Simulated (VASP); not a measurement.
# SrTiO3 (Pm-3m) in VASP: single point with PBEsol

Aim: the single point of SrTiO3 with PBEsol.

All numbers are computed with VASP 6.6.1; they aren't measurements. Logs are shortened: lines on timing, memory, paths and dates and some standing lists are left out, and cuts for length are marked.

**1. The cell of the first run**

It takes space group Pm-3m (No. 221, cubic). Conventional cell: a = 3.891 Å, b = 3.891 Å, c = 3.891 Å, α = 90.00°, β = 90.00°, γ = 90.00°. Sr (site symmetry m-3m) has 12 O at 2.75 Å and 8 Ti at 3.37 Å within 3.6 Å. Ti (site symmetry m-3m) has 6 O at 1.95 Å within 2.6 Å. O (site symmetry 4/mmm) has 2 Ti at 1.95 Å within 2.6 Å.

**2. Single point, PBEsol**

Contents of INCAR:

```
SYSTEM = SrTiO3
PREC     = Accurate       ! precision mode
ENCUT    = 600            ! plane-wave cutoff, eV
EDIFF    = 1E-6           ! SCF threshold, eV
ISMEAR   = 0              ! smearing method
SIGMA    = 0.02           ! smearing width, eV
LREAL    = .FALSE.        ! projectors in reciprocal space
LASPH    = .TRUE.         ! aspherical terms in the spheres
NELM     = 120            ! most SCF steps
ALGO     = Normal         ! electronic algorithm
ISIF     = 2              ! what is computed and relaxed
LWAVE    = .FALSE.        ! write WAVECAR
LCHARG   = .FALSE.        ! write CHGCAR
GGA      = PS             ! functional
NBANDS   = 28             ! bands
GGA_COMPAT= .FALSE.
```

Contents of KPOINTS:

```
regular mesh
0
G
  8 8 8
  0 0 0
```

Contents of POSCAR:

```
SrTiO3
1.0
    3.8911252391      0.0000000000      0.0000000000
    0.0000000000      3.8911252391      0.0000000000
    0.0000000000      0.0000000000      3.8911252391
Sr Ti O
1 1 3
Direct
    0.0000000000      0.0000000000      0.0000000000
    0.5000000000      0.5000000000      0.5000000000
    0.5000000000      0.0000000000      0.5000000000
    0.5000000000      0.5000000000      0.0000000000
    0.0000000000      0.5000000000      0.5000000000
```

Potentials or basis: VASP PAW PBE potentials, release 64 (Sr_sv, Ti_sv, O).

Command:

```
cat potpaw_PBE.64/Sr_sv/POTCAR potpaw_PBE.64/Ti_sv/POTCAR potpaw_PBE.64/O/POTCAR > POTCAR
mpirun -np 1 vasp_std > vasp.out
```

OUTCAR:

```text
SYSTEM = SrTiO3
   PREC = Accurate
   ENCUT = 600
   EDIFF = 1E-6
   ISMEAR = 0
   LREAL = .FALSE.
   LASPH = .TRUE.
   NELM = 120
   ISIF = 2
   GGA = PS

 ion  position               nearest neighbor table
   1  0.000  0.000  0.000-   3 2.75   4 2.75   5 2.75   3 2.75   5 2.75   4 2.75   5 2.75   5 2.75
                             3 2.75   4 2.75   3 2.75   4 2.75   2 3.37   2 3.37   2 3.37   2 3.37
   2  0.500  0.500  0.500-   3 1.95   4 1.95   5 1.95   4 1.95   3 1.95   5 1.95   1 3.37   1 3.37
                             1 3.37   1 3.37   1 3.37   1 3.37   1 3.37   1 3.37
   3  0.500  0.000  0.500-   2 1.95   2 1.95   1 2.75   1 2.75   1 2.75   1 2.75
   4  0.500  0.500  0.000-   2 1.95   2 1.95   1 2.75   1 2.75   1 2.75   1 2.75
   5  0.000  0.500  0.500-   2 1.95   2 1.95   1 2.75   1 2.75   1 2.75   1 2.75

  LATTYP: Found a simple cubic cell.
 ALAT       =     3.8911252391

  Lattice vectors:

 A1 = (   3.8911252391,   0.0000000000,   0.0000000000)
 A2 = (   0.0000000000,   3.8911252391,   0.0000000000)
 A3 = (   0.0000000000,   0.0000000000,   3.8911252391)

Analysis of symmetry for initial positions (statically):
=====================================================================
 Subroutine PRICEL returns:
 Original cell was already a primitive cell.

 Routine SETGRP: Setting up the symmetry group for a
 simple cubic supercell.

 Subroutine GETGRP returns: Found 48 space group operations
 (whereof 48 operations were pure point group operations)
 out of a pool of 48 trial point group operations.

The static configuration has the point symmetry O_h .

Analysis of symmetry for dynamics (positions and initial velocities):
=====================================================================
 Subroutine PRICEL returns:
 Original cell was already a primitive cell.

 Routine SETGRP: Setting up the symmetry group for a
 simple cubic supercell.

 Subroutine GETGRP returns: Found 48 space group operations
 (whereof 48 operations were pure point group operations)
 out of a pool of 48 trial point group operations.

The dynamic configuration has the point symmetry O_h .

 Subroutine INISYM returns: Found 48 space group operations
 (whereof 48 operations are pure point group operations),
 and found     1 'primitive' translations

----------------------------------------------------------------------------------------

                                     Primitive cell

  volume of cell :      58.9150

  direct lattice vectors                    reciprocal lattice vectors
     3.891125239  0.000000000  0.000000000     0.256995069  0.000000000  0.000000000
     0.000000000  3.891125239  0.000000000     0.000000000  0.256995069  0.000000000
     0.000000000  0.000000000  3.891125239     0.000000000  0.000000000  0.256995069

  length of vectors
     3.891125239  3.891125239  3.891125239     0.256995069  0.256995069  0.256995069

  position of ions in fractional coordinates (direct lattice)
     0.000000000  0.000000000  0.000000000
     0.500000000  0.500000000  0.500000000
     0.500000000  0.000000000  0.500000000
     0.500000000  0.500000000  0.000000000
     0.000000000  0.500000000  0.500000000

  ion indices of the primitive-cell ions
   primitive index   ion index
                 1           1
                 2           2
                 3           3
                 4           4
                 5           5

----------------------------------------------------------------------------------------

 KPOINTS: regular mesh

Automatic generation of k-mesh.
 Grid dimensions read from file:
 generate k-points for:    8    8    8

 Generating k-lattice:

  Cartesian coordinates                     Fractional coordinates (reciprocal lattice)
     0.032124384  0.000000000  0.000000000     0.125000000  0.000000000  0.000000000
     0.000000000  0.032124384  0.000000000     0.000000000  0.125000000  0.000000000
     0.000000000  0.000000000  0.032124384     0.000000000  0.000000000  0.125000000

  Length of vectors
     0.032124384  0.032124384  0.032124384

  Shift w.r.t. Gamma in fractional coordinates (k-lattice)
     0.000000000  0.000000000  0.000000000

 Subroutine IBZKPT returns following result:
 ===========================================

 Found     35 irreducible k-points:

 Following reciprocal coordinates:
            Coordinates               Weight
  0.000000  0.000000  0.000000      1.000000
  0.125000  0.000000  0.000000      6.000000
  0.250000  0.000000  0.000000      6.000000
  0.375000  0.000000  0.000000      6.000000
  0.500000  0.000000  0.000000      3.000000
  0.125000  0.125000  0.000000     12.000000
[... 16 lines left out ...]
  0.375000  0.375000  0.125000     24.000000
  0.500000  0.375000  0.125000     24.000000
 [... further k-points ...]
   k-points           NKPTS =     35   k-points in BZ     NKDIM =     35   number of bands    NBANDS=     28
   number of dos      NEDOS =    301   number of ions     NIONS =      5
   total plane-waves  NPLWV =  32768
   dimension x,y,z NGX =    32 NGY =   32 NGZ =   32
   dimension x,y,z NGXF=    64 NGYF=   64 NGZF=   64
   ions per type =               1   1   3
   NGX,Y,Z   is equivalent  to a cutoff of  13.67, 13.67, 13.67 a.u.
   NGXF,Y,Z  is equivalent  to a cutoff of  27.34, 27.34, 27.34 a.u.
 SYSTEM =  SrTiO3
   PREC   = accura    normal or accurate (medium, high low for compatibility)
   ISTART =      0    job   : 0-new  1-cont  2-samecut
   ICHARG =      2    charge: 1-file 2-atom 10-const
   ISPIN  =      1    spin polarized calculation?
   LNONCOLLINEAR =      F non collinear calculations
   LSORBIT =      F    spin-orbit coupling
   LASPH  =      T    aspherical Exc in radial PAW
   ENCUT  =  600.0 eV  44.10 Ry    6.64 a.u.   7.77  7.77  7.77*2*pi/ulx,y,z
   NELM   =    120;   NELMIN=  2; NELMDL= -5     # of ELM steps
   EDIFF  = 0.1E-05   stopping-criterion for ELM
   LREAL  =      F    real-space projection
   EDIFFG = 0.1E-04   stopping-criterion for IOM
   NSW    =      0    number of steps for IOM
   IBRION =     -1    ionic relax: 0-MD 1-quasi-New 2-CG
   NFREE  =      0    steps in history (QN), initial steepest desc. (CG)
   ISIF   =      2    stress and relaxation
   ISYM   =      2    0-nonsym 1-usesym 2-fastsym
   POTIM  = 0.5000    time-step for ionic-motion
   TEBEG  =    0.0;   TEEND  =   0.0 temperature during run
   PSTRESS=    0.0 pullay stress
   NELECT =      40.0000    total number of electrons
   NUPDOWN=      -1.0000    fix difference up-down
   EMIN   =  10.00;   EMAX   =-10.00  energy-range for DOS
   EFERMI =   0.00;   METHOD = LEGACY
   ISMEAR =     0;   SIGMA  =   0.02  broadening in eV -4-tet -1-fermi 0-gaus
   EFERMI_NEDOS =   21; number of points for ismear=-14 and -15
   IALGO  =     38    algorithm
   IMIX   =      4    mixing-type and parameters
     AMIX     =   0.40;   BMIX     =  1.00
     AMIX_MAG =   1.60;   BMIX_MAG =  1.00
  volume/ion in A,a.u.               =      11.78        79.52
  Fermi-wavevector in a.u.,A,eV,Ry     =   1.438864  2.719058 28.168528  2.070328
  Thomas-Fermi vector in A             =   2.557783
   LORBIT       =      0    0 simple, 1 ext, 2 COOP (PROOUT), +10 PAW based schemes
   GGA     = PS    functional components
   LHFCALC =     F    Hartree Fock is set to
   AEXX    =    0.0000 exact exchange contribution
   IVDW    =     0    specifies the selected vdW correction
   LEPSILON=     F    determine dielectric tensor
   LRPA    =     F    only Hartree local field effects (RPA)
 non-spin polarized calculation
 Gauss-broadening in eV      SIGMA  =   0.02
  energy-cutoff  :      600.00
  volume of cell :       58.91
 maximum number of plane-waves:      1996
 NGX is ok and might be reduce to    32

 number of electron      39.9999983 magnetization

 Free energy of the ion-electron system (eV)
  ---------------------------------------------------
  ext. energy  EPLUGINS =         0.00000000
  ---------------------------------------------------
  free energy    TOTEN  =       -42.02153554 eV

  energy without entropy =      -42.02153554  energy(sigma->0) =      -42.02153554

 E-fermi :   4.2912     XC(G=0): -11.5965

 val. band max:        4.1121014049   @ k =   0.5000   0.5000   0.5000
 cond. band min:       5.9327622826   @ k =   0.0000   0.0000   0.0000
 fundamental gap:      1.8206608777
 Fermi energy:         4.2912214243

 k-point     1 :       0.0000    0.0000    0.0000
  band No.  band energies     occupation
      1     -52.0439      2.00000
      2     -28.5002      2.00000
      3     -28.4135      2.00000
      4     -28.4135      2.00000
      5     -28.4135      2.00000
      6     -13.2867      2.00000
[... 20 lines left out ...]
     27       9.4017      0.00000
     28      10.2265      0.00000

 k-point     2 :       0.1250    0.0000    0.0000
  band No.  band energies     occupation
      1     -52.0436      2.00000
      2     -28.5198      2.00000
      3     -28.4131      2.00000
      4     -28.4131      2.00000
      5     -28.4014      2.00000
      6     -13.2935      2.00000
[... 20 lines left out ...]
     27       9.6885      0.00000
     28      10.6065      0.00000

 k-point     3 :       0.2500    0.0000    0.0000
  band No.  band energies     occupation
      1     -52.0430      2.00000
      2     -28.5582      2.00000
      3     -28.4119      2.00000
      4     -28.4119      2.00000
      5     -28.3808      2.00000
      6     -13.3619      2.00000
[... 20 lines left out ...]
     27      10.3783      0.00000
     28      11.6368      0.00000

 k-point     4 :       0.3750    0.0000    0.0000
  band No.  band energies     occupation
      1     -52.0424      2.00000
      2     -28.5915      2.00000
      3     -28.4108      2.00000
      4     -28.4108      2.00000
      5     -28.3650      2.00000
      6     -13.4724      2.00000
[... 20 lines left out ...]
     27      11.1454      0.00000
     28      12.1730      0.00000

 k-point     5 :       0.5000    0.0000    0.0000
  band No.  band energies     occupation
      1     -52.0422      2.00000
      2     -28.6046      2.00000
      3     -28.4103      2.00000
      4     -28.4103      2.00000
      5     -28.3592      2.00000
      6     -13.5233      2.00000
[... 20 lines left out ...]
     27      11.4953      0.00000
     28      12.1140      0.00000

 k-point     6 :       0.1250    0.1250    0.0000
  band No.  band energies     occupation
      1     -52.0434      2.00000
      2     -28.5290      2.00000
      3     -28.4245      2.00000
      4     -28.4126      2.00000
      5     -28.3879      2.00000
      6     -13.2817      2.00000
[... 463 lines left out ...]
      5     -28.3851      2.00000
      6     -13.0955      2.00000
[... 20 lines left out ...]
     27      12.0130      0.00000
     28      12.3803      0.00000

 k-point    22 :       0.5000    0.2500    0.1250
  band No.  band energies     occupation
      1     -52.0411      2.00000
      2     -28.5560      2.00000
      3     -28.4489      2.00000
      4     -28.4202      2.00000
      5     -28.3933      2.00000
      6     -13.0983      2.00000
[... 20 lines left out ...]
     27      12.2344      0.00000
     28      12.5434      0.00000

 k-point    23 :       0.3750    0.3750    0.1250
  band No.  band energies     occupation
      1     -52.0407      2.00000
      2     -28.5244      2.00000
      3     -28.4766      2.00000
      4     -28.4215      2.00000
      5     -28.4067      2.00000
      6     -12.8654      2.00000
[... 20 lines left out ...]
     27      12.3121      0.00000
     28      12.7668      0.00000

 k-point    24 :       0.5000    0.3750    0.1250
  band No.  band energies     occupation
      1     -52.0405      2.00000
      2     -28.5173      2.00000
      3     -28.4762      2.00000
      4     -28.4240      2.00000
      5     -28.4191      2.00000
      6     -12.7738      2.00000
[... 20 lines left out ...]
     27      12.3659      0.00000
     28      12.8754      0.00000

 [... further k-points ...]

------------------------ aborting loop because EDIFF is reached ----------------------------------------

  FORCE on cell =-STRESS in cart. coord.  units (eV):
  Direction    XX          YY          ZZ          XY          YZ          ZX
  --------------------------------------------------------------------------------------
  -------------------------------------------------------------------------------------
  Total        0.1847067      0.1847067      0.1847067      0.0000000     -0.0000000      0.0000000
  in kB        5.0230512      5.0230512      5.0230512      0.0000000     -0.0000000      0.0000000
  external PRESSURE =       5.0230512 kB  Pullay stress =       0.0000000 kB

 VOLUME and BASIS-vectors are now :
 -----------------------------------------------------------------------------
  energy-cutoff  :      600.00
  volume of cell :       58.91
      direct lattice vectors                 reciprocal lattice vectors
     3.891125239  0.000000000  0.000000000     0.256995069  0.000000000  0.000000000
     0.000000000  3.891125239  0.000000000     0.000000000  0.256995069  0.000000000
     0.000000000  0.000000000  3.891125239     0.000000000  0.000000000  0.256995069

 POSITION                                       TOTAL-FORCE (eV/Angst)
 -----------------------------------------------------------------------------------
      0.00000      0.00000      0.00000         0.000000      0.000000      0.000000
      1.94556      1.94556      1.94556         0.000000      0.000000      0.000000
      1.94556      0.00000      1.94556         0.000000      0.000000      0.000000
      1.94556      1.94556      0.00000         0.000000      0.000000      0.000000
      0.00000      1.94556      1.94556         0.000000      0.000000      0.000000
 -----------------------------------------------------------------------------------
    total drift:                                0.000000     -0.000000     -0.000000

  FREE ENERGIE OF THE ION-ELECTRON SYSTEM (eV)
  ---------------------------------------------------
  free  energy   TOTEN  =       -42.0215355403 eV

  energy  without entropy=      -42.0215355403  energy(sigma->0) =      -42.02153554
```

Wall time 72 s (1 thread of Intel Xeon 8481C, shared host); peak memory 0.22 GiB.

Results:

| Property | Result |
| --- | --- |
| Free energy | -42.0215 eV |
| Pressure | 0.5 GPa |
| Band gap on the k mesh | 1.82 eV (least direct gap 2.17 eV) |

Levels at points of the mesh, in eV from the valence-band top:
```csv
k point,band 16,band 17,band 18,band 19,band 20,band 21,band 22,band 23,band 24,band 25
"(0.00, 0.00, 0.00)",-1.20,-1.20,-0.35,-0.35,-0.35,1.82,1.82,1.82,4.41,4.41
"(0.50, 0.00, 0.00)",-2.42,-2.42,-2.07,-0.74,-0.74,2.00,3.83,3.83,4.43,6.66
"(0.50, 0.50, 0.00)",-2.95,-1.74,-1.60,-1.60,-0.10,3.84,3.84,4.30,5.41,7.90
"(0.50, 0.50, 0.50)",-3.81,-3.81,0.00,0.00,0.00,4.54,4.54,4.54,6.91,6.91
```

Caveat: the PAW data sets were made with another functional, which shifts forces and pressure a little.
